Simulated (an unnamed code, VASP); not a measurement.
# One calculation of MnSi, two programs

INCAR

```
SYSTEM = MnSi
  ALGO = Normal
  EDIFF = 1E-6
  EDIFFG = -0.01
  ENCUT = 520
  GGA = PS
  IBRION = 2
  ISIF = 2
  ISMEAR = -1
  ISPIN = 2
  KPAR = 4
  LASPH = .True.
  LCHARG = .False.
  LMAXMIX = 4
  LORBIT = 11
  LREAL = .False.
  LWAVE = .False.
  MAGMOM = 3.5 3.5 3.5 3.5 0 0 0 0
  NELM = 150
  NSW = 80
  PREC = Accurate
  SIGMA = 0.05
```

Contents of KPOINTS:

```
k-points
0
Gamma
  7 7 7
  0 0 0
```

Contents of POSCAR:

```
MnSi
1.0
    4.5480000000      0.0000000000      0.0000000000
    0.0000000000      4.5480000000      0.0000000000
    0.0000000000      0.0000000000      4.5480000000
Mn Si
4 4
Direct
    0.1380000000      0.1380000000      0.1380000000
    0.3620000000      0.8620000000      0.6380000000
    0.6380000000      0.3620000000      0.8620000000
    0.8620000000      0.6380000000      0.3620000000
    0.8460000000      0.8460000000      0.8460000000
    0.6540000000      0.1540000000      0.3460000000
    0.3460000000      0.6540000000      0.1540000000
    0.1540000000      0.3460000000      0.6540000000
```

Input for the unnamed code:

```yaml
crystal:
  lattice:
    - [4.548, 0.0, 0.0]
    - [0.0, 4.548, 0.0]
    - [0.0, 0.0, 4.548]
  atoms:
    - { symbol: Mn, position: [0.138, 0.138, 0.138], spin: 3.5 }
    - { symbol: Mn, position: [0.362, 0.862, 0.638], spin: 3.5 }
    - { symbol: Mn, position: [0.638, 0.362, 0.862], spin: 3.5 }
    - { symbol: Mn, position: [0.862, 0.638, 0.362], spin: 3.5 }
    - { symbol: Si, position: [0.846, 0.846, 0.846] }
    - { symbol: Si, position: [0.654, 0.154, 0.346] }
    - { symbol: Si, position: [0.346, 0.654, 0.154] }
    - { symbol: Si, position: [0.154, 0.346, 0.654] }
magnetization:
  spin_polarized: true
kpoints:
  mp_grid: { grid: [7, 7, 7] }
scf:
  occupations: { method: fermi_dirac, width: 0.05 }
hamiltonian:
  xc: pbesol
  pseudopotentials: { kind: paw }
output:
  forces: true
  stress: true
  populations: true
  efg: { quadrupole_moments_barn: { Mn: 0.33 }, contact_densities: true }
relax:
  f_tol: 0.01
  max_steps: 60
```

Alike in both runs: task relaxation of the atoms; functional PBEsol; k mesh 7 × 7 × 7; occupations fermi-dirac, width 0.05 eV; collinear spin.

|  | VASP | unnamed code |
| --- | --- | --- |
| version | VASP 6.6.1 | unnamed code |
| potentials or method | VASP PAW PBE potentials, release 64 (Mn_pv, Si) | plane-wave PAW, scalar-relativistic |
| plane-wave cutoff (eV) | 520 | 420 |
| valence electrons in the cell | 68 | 76 |

```tsv
	VASP	unnamed code	unnamed code less VASP
net moment per atom (μB)	0.49	0.49	0.000
size of the moment on the site where the two differ most (μB)	1.04	0.99	-0.049
```

VASP's potentials were made for PBE, not for PBEsol. Site moments also hang on the region over which each program counts them. VASP's potentials hold 68 valence electrons a cell and the unnamed code's 76, so a difference there can come from the potentials and not from the codes. The unnamed code's warnings: stress scf threshold loose.

Time and hardware:

- unnamed code: 57 s of wall time on 2 threads of an Arm Neoverse V1, started by `dft run input.yaml --threads 2 --pin off --max-ram 5120MiB --backend cpu --events-out ev --progress --plain --runs-dir out`.

Each run was timed once on a host shared with other jobs, which can slow it. The unnamed code's time covers its whole relaxation, of 4 steps. The unnamed code was a development build. These times show the scale of the cost.
